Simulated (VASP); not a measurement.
# BiPb4 in VASP: single point with PBE

Aim: the single point of BiPb4 with PBE.

Program: VASP 6.6.1. These are calculated values, not measurements. Logs are shortened: lines on timing, memory, paths and dates and some standing lists are left out, and cuts for length are marked.

## Step 1: The cell of the first run

The cell holds a slab with vacuum, 5 atoms: a = 3.563 Å, b = 5.039 Å, c = 23.127 Å, α = 90.00°, β = 90.00°, γ = 90.00°.

## Step 2: Single point, PBE

INCAR

```
PREC = Accurate
ENCUT = 400
EDIFF = 1E-6
ISMEAR = -1
SIGMA = 0.1
LREAL = F
LASPH = T
NELM = 120
ALGO = Normal
ISIF = 2
LWAVE = F
LCHARG = F
LDIPOL = T
IDIPOL = 3
DIPOL = 0.5 0.5 0.500
GGA = PE
NBANDS = 44
GGA_COMPAT = F
NELMDL = -8
```

KPOINTS

```
Automatic mesh
0
Gamma
  12 8 1
```

POSCAR

```
BiPb4
1.0
    3.5634551253      0.0000000000      0.0000000000
    0.0000000000      5.0394865671      0.0000000000
    0.0000000000      0.0000000000     23.1269000000
Pb Bi
4 1
Direct
    0.0000000000      0.0000000000      0.3566283126
    0.5000000000      0.5000000000      0.4218641746
    0.5000000000      0.5000000000      0.5781358269
    0.0000000000      0.0000000000      0.6433716846
    0.0000000000      0.0000000000      0.5000000013
```

Potentials or basis: VASP PAW PBE potentials, release 64 (Pb_d, Bi_d).

Started as:

```console
> cat potpaw_PBE.64/Pb_d/POTCAR potpaw_PBE.64/Bi_d/POTCAR > POTCAR
> mpirun -np 1 vasp_std > vasp.out
```

OUTCAR:

```text
PREC = Accurate
   ENCUT = 400
   EDIFF = 1E-6
   ISMEAR = -1
   LREAL = F
   LASPH = T
   NELM = 120
   ISIF = 2
   GGA = PE
   NELMDL = -8

 ion  position               nearest neighbor table
   1  0.000  0.000  0.357-   5 3.32   2 3.44   2 3.44   2 3.44   2 3.44
   2  0.500  0.500  0.422-   1 3.44   1 3.44   1 3.44   1 3.44   5 3.58   5 3.58   5 3.58   5 3.58
                             3 3.61
   3  0.500  0.500  0.578-   4 3.44   4 3.44   4 3.44   4 3.44   5 3.58   5 3.58   5 3.58   5 3.58
                             2 3.61
   4  0.000  0.000  0.643-   5 3.32   3 3.44   3 3.44   3 3.44   3 3.44
   5  0.000  0.000  0.500-   4 3.32   1 3.32   3 3.58   3 3.58   3 3.58   3 3.58   2 3.58   2 3.58
                             2 3.58   2 3.58

  LATTYP: Found a simple orthorhombic cell.
 ALAT       =     3.5634551253
 B/A-ratio  =     1.4142135624
 C/A-ratio  =     6.4900213941

  Lattice vectors:

 A1 = (   3.5634551253,   0.0000000000,   0.0000000000)
 A2 = (   0.0000000000,   5.0394865671,   0.0000000000)
 A3 = (   0.0000000000,   0.0000000000,  23.1269000000)

Analysis of symmetry for initial positions (statically):
=====================================================================
 Subroutine PRICEL returns:
 Original cell was already a primitive cell.

 Routine SETGRP: Setting up the symmetry group for a
 simple orthorhombic supercell.

 Subroutine GETGRP returns: Found  8 space group operations
 (whereof  8 operations were pure point group operations)
 out of a pool of  8 trial point group operations.

The static configuration has the point symmetry D_2h.

Analysis of symmetry for dynamics (positions and initial velocities):
=====================================================================
 Subroutine PRICEL returns:
 Original cell was already a primitive cell.

 Routine SETGRP: Setting up the symmetry group for a
 simple orthorhombic supercell.

 Subroutine GETGRP returns: Found  8 space group operations
 (whereof  8 operations were pure point group operations)
 out of a pool of  8 trial point group operations.

The dynamic configuration has the point symmetry D_2h.

 Subroutine INISYM returns: Found  8 space group operations
 (whereof  8 operations are pure point group operations),
 and found     1 'primitive' translations

----------------------------------------------------------------------------------------

                                     Primitive cell

  volume of cell :     415.3125

  direct lattice vectors                    reciprocal lattice vectors
     3.563455125  0.000000000  0.000000000     0.280626517  0.000000000  0.000000000
     0.000000000  5.039486567  0.000000000     0.000000000  0.198432913  0.000000000
     0.000000000  0.000000000 23.126900000     0.000000000  0.000000000  0.043239691

  length of vectors
     3.563455125  5.039486567 23.126900000     0.280626517  0.198432913  0.043239691

  position of ions in fractional coordinates (direct lattice)
     0.000000000  0.000000000  0.356628313
     0.500000000  0.500000000  0.421864175
     0.500000000  0.500000000  0.578135827
     0.000000000  0.000000000  0.643371685
     0.000000000  0.000000000  0.500000001

  ion indices of the primitive-cell ions
   primitive index   ion index
                 1           1
                 2           2
                 3           3
                 4           4
                 5           5

----------------------------------------------------------------------------------------

 KPOINTS: Automatic mesh

Automatic generation of k-mesh.
 Grid dimensions read from file:
 generate k-points for:   12    8    1

 Generating k-lattice:

  Cartesian coordinates                     Fractional coordinates (reciprocal lattice)
     0.023385543  0.000000000  0.000000000     0.083333333  0.000000000  0.000000000
     0.000000000  0.024804114  0.000000000     0.000000000  0.125000000  0.000000000
     0.000000000  0.000000000  0.043239691     0.000000000  0.000000000  1.000000000

  Length of vectors
     0.023385543  0.024804114  0.043239691

  Shift w.r.t. Gamma in fractional coordinates (k-lattice)
     0.000000000  0.000000000  0.000000000

 Subroutine IBZKPT returns following result:
 ===========================================

 Found     35 irreducible k-points:

 Following reciprocal coordinates:
            Coordinates               Weight
  0.000000  0.000000  0.000000      1.000000
  0.083333  0.000000  0.000000      2.000000
  0.166667  0.000000  0.000000      2.000000
  0.250000  0.000000  0.000000      2.000000
  0.333333  0.000000  0.000000      2.000000
  0.416667  0.000000  0.000000      2.000000
[... 16 lines left out ...]
  0.083333  0.375000  0.000000      4.000000
  0.166667  0.375000  0.000000      4.000000
 [... further k-points ...]
   k-points           NKPTS =     35   k-points in BZ     NKDIM =     35   number of bands    NBANDS=     44
   number of dos      NEDOS =    301   number of ions     NIONS =      5
   total plane-waves  NPLWV = 138240
   dimension x,y,z NGX =    24 NGY =   36 NGZ =  160
   dimension x,y,z NGXF=    48 NGYF=   72 NGZF=  320
   ions per type =               4   1
   NGX,Y,Z   is equivalent  to a cutoff of  11.20, 11.88, 11.50 a.u.
   NGXF,Y,Z  is equivalent  to a cutoff of  22.39, 23.75, 23.00 a.u.
 SYSTEM =  unknown system
   PREC   = accura    normal or accurate (medium, high low for compatibility)
   ISTART =      0    job   : 0-new  1-cont  2-samecut
   ICHARG =      2    charge: 1-file 2-atom 10-const
   ISPIN  =      1    spin polarized calculation?
   LNONCOLLINEAR =      F non collinear calculations
   LSORBIT =      F    spin-orbit coupling
   LASPH  =      T    aspherical Exc in radial PAW
   ENCUT  =  400.0 eV  29.40 Ry    5.42 a.u.   5.81  8.22 37.71*2*pi/ulx,y,z
   NELM   =    120;   NELMIN=  2; NELMDL= -8     # of ELM steps
   EDIFF  = 0.1E-05   stopping-criterion for ELM
   LREAL  =      F    real-space projection
   EDIFFG = 0.1E-04   stopping-criterion for IOM
   NSW    =      0    number of steps for IOM
   IBRION =     -1    ionic relax: 0-MD 1-quasi-New 2-CG
   NFREE  =      0    steps in history (QN), initial steepest desc. (CG)
   ISIF   =      2    stress and relaxation
   ISYM   =      2    0-nonsym 1-usesym 2-fastsym
   POTIM  = 0.5000    time-step for ionic-motion
   TEBEG  =    0.0;   TEEND  =   0.0 temperature during run
   PSTRESS=    0.0 pullay stress
   NELECT =      71.0000    total number of electrons
   NUPDOWN=      -1.0000    fix difference up-down
   EMIN   =  10.00;   EMAX   =-10.00  energy-range for DOS
   EFERMI =   0.00;   METHOD = LEGACY
   ISMEAR =    -1;   SIGMA  =   0.10  broadening in eV -4-tet -1-fermi 0-gaus
   EFERMI_NEDOS =   21; number of points for ismear=-14 and -15
   IALGO  =     38    algorithm
   IMIX   =      4    mixing-type and parameters
     AMIX     =   0.40;   BMIX     =  1.00
     AMIX_MAG =   1.60;   BMIX_MAG =  1.00
  volume/ion in A,a.u.               =      83.06       560.53
  Fermi-wavevector in a.u.,A,eV,Ry     =   0.908593  1.716991 11.232165  0.825541
  Thomas-Fermi vector in A             =   2.032537
   LORBIT       =      0    0 simple, 1 ext, 2 COOP (PROOUT), +10 PAW based schemes
   GGA     = PE    functional components
   LHFCALC =     F    Hartree Fock is set to
   AEXX    =    0.0000 exact exchange contribution
   IVDW    =     0    specifies the selected vdW correction
   LEPSILON=     F    determine dielectric tensor
   LRPA    =     F    only Hartree local field effects (RPA)
 non-spin polarized calculation
  energy-cutoff  :      400.00
  volume of cell :      415.31
 maximum number of plane-waves:      7594
 NGX is ok and might be reduce to    24
   NGX = 11   NGY = 17   NGZ = 75

 dipolmoment           0.000000      0.000000      0.000000 electrons x Angstroem

 number of electron      70.9999986 magnetization

 dipolmoment           0.000000      0.000000     -0.000000 electrons x Angstroem

 Free energy of the ion-electron system (eV)
  ---------------------------------------------------
  ext. energy  EPLUGINS =         0.00000000
  ---------------------------------------------------
  free energy    TOTEN  =       -17.34961015 eV

  energy without entropy =      -17.23971196  energy(sigma->0) =      -17.29466106

 E-fermi :   0.4198     XC(G=0):  -4.4824

 val. band max:        0.4171756903   @ k =   0.1667   0.3750   0.0000
 cond. band min:       0.4413502364   @ k =   0.4167   0.2500   0.0000
 fundamental gap:      0.0241745461
 Fermi energy:         0.4198296039

 k-point     1 :       0.0000    0.0000    0.0000
  band No.  band energies     occupation
      1     -22.5798      2.00000
      2     -22.5073      2.00000
      3     -22.5032      2.00000
      4     -22.4988      2.00000
      5     -22.4784      2.00000
      6     -16.7126      2.00000
[... 36 lines left out ...]
     43       4.3634      0.00000
     44       4.7671      0.00000

 k-point     2 :       0.0833    0.0000    0.0000
  band No.  band energies     occupation
      1     -22.5719      2.00000
      2     -22.5100      2.00000
      3     -22.5027      2.00000
      4     -22.4986      2.00000
      5     -22.4810      2.00000
      6     -16.6973      2.00000
[... 36 lines left out ...]
     43       4.1244      0.00000
     44       4.4382      0.00000

 k-point     3 :       0.1667    0.0000    0.0000
  band No.  band energies     occupation
      1     -22.5509      2.00000
      2     -22.5171      2.00000
      3     -22.5011      2.00000
      4     -22.4979      2.00000
      5     -22.4880      2.00000
      6     -16.6563      2.00000
[... 976 lines left out ...]
     43       4.5343      0.00000
     44       4.7097      0.00000

 k-point    24 :       0.1667    0.3750    0.0000
  band No.  band energies     occupation
      1     -22.5497      2.00000
      2     -22.5176      2.00000
      3     -22.4998      2.00000
      4     -22.4987      2.00000
      5     -22.4880      2.00000
      6     -16.6760      2.00000
[... 36 lines left out ...]
     43       4.3130      0.00000
     44       4.7478      0.00000

 [... further k-points ...]

------------------------ aborting loop because EDIFF is reached ----------------------------------------

 vacuum level on the upper side and lower side of the slab       (xc-potential included)        -0.132        -0.132

  FORCE on cell =-STRESS in cart. coord.  units (eV):
  Direction    XX          YY          ZZ          XY          YZ          ZX
  --------------------------------------------------------------------------------------
  -------------------------------------------------------------------------------------
  Total       -0.8469542      0.1030708     -0.1882140      0.0000000      0.0000000      0.0000000
  in kB       -3.2673490      0.3976227     -0.7260850      0.0000000      0.0000000      0.0000000
  external PRESSURE =      -1.1986037 kB  Pullay stress =       0.0000000 kB

 VOLUME and BASIS-vectors are now :
 -----------------------------------------------------------------------------
  energy-cutoff  :      400.00
  volume of cell :      415.31
      direct lattice vectors                 reciprocal lattice vectors
     3.563455125  0.000000000  0.000000000     0.280626517  0.000000000  0.000000000
     0.000000000  5.039486567  0.000000000     0.000000000  0.198432913  0.000000000
     0.000000000  0.000000000 23.126900000     0.000000000  0.000000000  0.043239691

 POSITION                                       TOTAL-FORCE (eV/Angst)
 -----------------------------------------------------------------------------------
      0.00000      0.00000      8.24771        -0.000000      0.000000      0.014727
      1.78173      2.51974      9.75641        -0.000000      0.000000     -0.002493
      1.78173      2.51974     13.37049        -0.000000      0.000000      0.002493
      0.00000      0.00000     14.87919         0.000000      0.000000     -0.014727
      0.00000      0.00000     11.56345        -0.000000      0.000000      0.000000
 -----------------------------------------------------------------------------------
    total drift:                                0.000000      0.000000     -0.000015

  FREE ENERGIE OF THE ION-ELECTRON SYSTEM (eV)
  ---------------------------------------------------
  free  energy   TOTEN  =       -17.3496101545 eV

  energy  without entropy=      -17.2397119647  energy(sigma->0) =      -17.29466106

 vacuum level on the upper side and lower side of the slab         3.971         3.971
```

Wall time 15 min (1 thread of Oxide Virtual Turin-like, shared host); peak memory 0.55 GiB.

What came out:

| Quantity | Value |
| --- | --- |
| Free energy | -17.3496 eV |
| Largest force | 0.015 eV/Å |
| Band gap on the k mesh | zero (an odd number of electrons rules out a gap without spin polarisation) |

Forces on the atoms (eV/Å):
```
Pb   0.000  0.000  0.015
Pb   0.000  0.000 -0.002
Pb   0.000  0.000  0.002
Pb   0.000  0.000 -0.015
Bi   0.000  0.000  0.000
```

Levels at points of the mesh, in eV from the Fermi level:
```csv
k point,band 32,band 33,band 34,band 35,band 36,band 37,band 38,band 39
"(0.00, 0.00, 0.00)",-2.22,-1.77,-0.83,0.16,0.16,1.05,1.49,2.60
"(0.50, 0.00, 0.00)",-2.47,-1.58,-1.43,-1.35,-0.44,0.54,0.76,1.35
"(0.00, 0.50, 0.00)",-3.35,-1.00,-0.87,0.78,2.13,2.49,2.85,3.76
"(0.50, 0.50, 0.00)",-3.94,-2.78,-2.67,-1.61,-1.37,-0.28,0.10,1.45
```

Caveat: spin-orbit coupling is left out, which moves the levels of the heavy elements.

The gap in the log of VASP goes by the Fermi energy; the results here count the filled bands.